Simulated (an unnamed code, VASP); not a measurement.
**One calculation of C, two programs**

```
C
1.0
    -1.23249   -2.13474    0.00000
     1.23249   -2.13474    0.00000
     0.00000   -3.55775   13.47687
C
8
Cartesian
  0.0000 -4.2695 11.7916
  0.0000 -4.2695 5.0532
  0.0000 0.0000 1.6839
  0.0000 0.0000 8.4224
  0.0000 -2.8463 11.7916
  0.0000 -2.8463 5.0532
  0.0000 -1.4232 1.6839
  0.0000 -1.4232 8.4224
```

Alike in both runs: task single point; functional PBE; dispersion D3(BJ); k mesh 22 × 22 × 4; occupations gaussian, width 0.15 eV; no spin polarisation.

|  | VASP | unnamed code |
| --- | --- | --- |
| version | VASP 6.6.1 | unnamed code |
| potentials or method | VASP PAW PBE potentials, release 64 (C) | scalar-relativistic, plane waves, PAW |
| plane-wave cutoff (eV) | 520 | 420 |
| valence electrons in the cell | 32 | 32 |

|  | VASP | unnamed code | unnamed code less VASP |
| --- | --- | --- | --- |
| gap on the k mesh at the Fermi level (eV) | 0.19 | 0.19 | 0.000 |
| least direct gap on the mesh (eV) | 0.20 | 0.20 | +0.001 |
| pressure (GPa) | 0.5 | 0.1 | -0.45 |
| traceless stress, the component that is largest in VASP (GPa) | -0.26 | 0.26 | +0.520 |
| rms of the force components (eV/Å) | 0.010 | 0.010 | 0.0000 |

Atom by atom the forces differ by 0.000 eV/Å (rms over components).

Time and hardware:

- unnamed code: 22 s of wall time on 2 threads of an Arm Neoverse V1, started by `dft run input.yaml --threads 2 --pin off --max-ram 5120MiB --backend cpu --events-out ev --progress --plain --runs-dir out`.

Each time is that of a single run on a shared host, so it is rough. A time includes anything else that the run computed. The unnamed code was a development build.
